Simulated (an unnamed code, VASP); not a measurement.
Two plane-wave programs on AgI

```
Ag I
1.0
     4.69607    0.00000    0.00000
    -2.34803    4.06691    0.00000
     0.00000    0.00000    7.50906
Ag I
2 2
Direct
  0.66667 0.33333 0.62442
  0.33333 0.66667 0.12442
  0.66667 0.33333 0.00558
  0.33333 0.66667 0.50558
```

Change from the starting cell: film at in-plane strain +0.01.

Alike in both runs: task single point; functional r2SCAN; k mesh 6 × 6 × 4; no spin polarisation.

|  | VASP | unnamed code |
| --- | --- | --- |
| version | VASP 6.6.1 | unnamed code |
| potentials or method | VASP PAW PBE potentials, release 64 (Ag, I) | PAW with the unnamed code's default frozen-core files, scalar-relativistic |
| plane-wave cutoff (eV) | 550 | 500 |
| occupations | gaussian, width 0.01 eV | fixed |
| valence electrons in the cell | 36 | 72 |

```csv
,VASP,unnamed code,unnamed code less VASP
gap on the k mesh at the Fermi level (eV),1.84,1.87,+0.032
pressure (GPa),-0.3,-0.2,+0.11
"traceless stress, the component that is largest in VASP (GPa)",0.22,0.22,-0.007
```

VASP's potentials were made for PBE, not for r2SCAN. VASP's potentials hold 36 valence electrons a cell and the unnamed code's 72, so a difference there can come from the potentials and not from the codes.

Spin-orbit coupling is off throughout.

Run times:

|  | VASP | unnamed code |
| --- | --- | --- |
| wall time | not given | 26 s |
| run on | 1 core | 1 thread |
| processor | virtual AMD Turin | Intel Xeon Platinum 8488C (Sapphire Rapids) |
| launch command | `mpirun -np 1 vasp_std > vasp.out` | `dft run input.yaml --threads 1 --pin off --max-ram 3072MiB --backend cpu --events-out ev --progress --plain --runs-dir out` |

Each time is that of a single run on a shared host, so it is rough. A time includes anything else that the run computed. The unnamed code was a development build. These times show the scale of the cost.
